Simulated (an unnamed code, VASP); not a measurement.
Two plane-wave programs on Sn

File INCAR:

```
SYSTEM = Sn
ALGO     = Normal         ! electronic algorithm
EDIFF    = 1E-6           ! SCF threshold, eV
ENCUT    = 520            ! plane-wave cutoff, eV
ISIF     = 2              ! what is computed and relaxed
ISMEAR   = 0              ! smearing method
LASPH    = .TRUE.         ! aspherical terms in the spheres
LCHARG   = .FALSE.        ! write CHGCAR
LREAL    = .FALSE.        ! projectors in reciprocal space
LWAVE    = .FALSE.        ! write WAVECAR
NBANDS   = 21             ! bands
NELM     = 100            ! most SCF steps
PREC     = Accurate       ! precision mode
SIGMA    = 0.03           ! smearing width, eV
```

File KPOINTS:

```
k-points
0
G
  9 9 9
  0 0 0
```

POSCAR

```
Sn
1.0
    0.0000000000      3.2380799619      3.2380799619
    3.2380799619      0.0000000000      3.2380799619
    3.2380799619      3.2380799619      0.0000000000
Sn
2
Direct
    0.5000000000      0.5000000000      0.5000000000
    0.7500000000      0.7500000000      0.7500000000
```

Input for the unnamed code:

```yaml
crystal:
  lattice:
    - [0.0, 3.2380799619, 3.2380799619]
    - [3.2380799619, 0.0, 3.2380799619]
    - [3.2380799619, 3.2380799619, 0.0]
  atoms:
    - { symbol: Sn, position: [0.5, 0.5, 0.5] }
    - { symbol: Sn, position: [0.75, 0.75, 0.75] }
hamiltonian:
  xc: lda
  pseudopotentials:
    kind: paw
    paw:
      Sn: "pseudopotentials/Sn.paw"
basis:
  ecutwfc: 420
  fft_grid_basis: typed
kpoints:
  mp_grid: { grid: [9, 9, 9], shift: [0, 0, 0] }
magnetization:
  spin_polarized: false
scf:
  occupations: { method: gaussian, width: 0.03 }
  lower_state_search: "off"
output:
  stress: true
```

Alike in both runs: task single point; functional LDA; k mesh 9 × 9 × 9; occupations gaussian, width 0.03 eV; no spin polarisation.

|  | VASP | unnamed code |
| --- | --- | --- |
| version | VASP 6.6.1 | unnamed code |
| potentials or method | VASP PAW LDA potentials, release 64 (Sn_d), cutoff 520 eV | plane waves (420 eV) with PAW, scalar-relativistic |
| valence electrons in the cell | 28 | 28 |

|  | VASP | unnamed code | unnamed code less VASP |
| --- | --- | --- | --- |
| pressure (GPa) | -0.1 | -0.1 | -0.01 |

LDA's correlation is that of Perdew and Zunger in VASP and of Perdew and Wang (1992) in the unnamed code.

Cost of the runs:

- unnamed code: 0.65 s of wall time on 2 threads of an Intel Xeon 6975P-C (Granite Rapids), started by `dft run input.yaml --threads 2 --pin off --max-ram 5120MiB --backend cpu --events-out ev --progress --plain --runs-dir out`.

Each run was timed once on a host shared with other jobs, which can slow it. A time includes anything else that the run computed. The unnamed code was a development build.
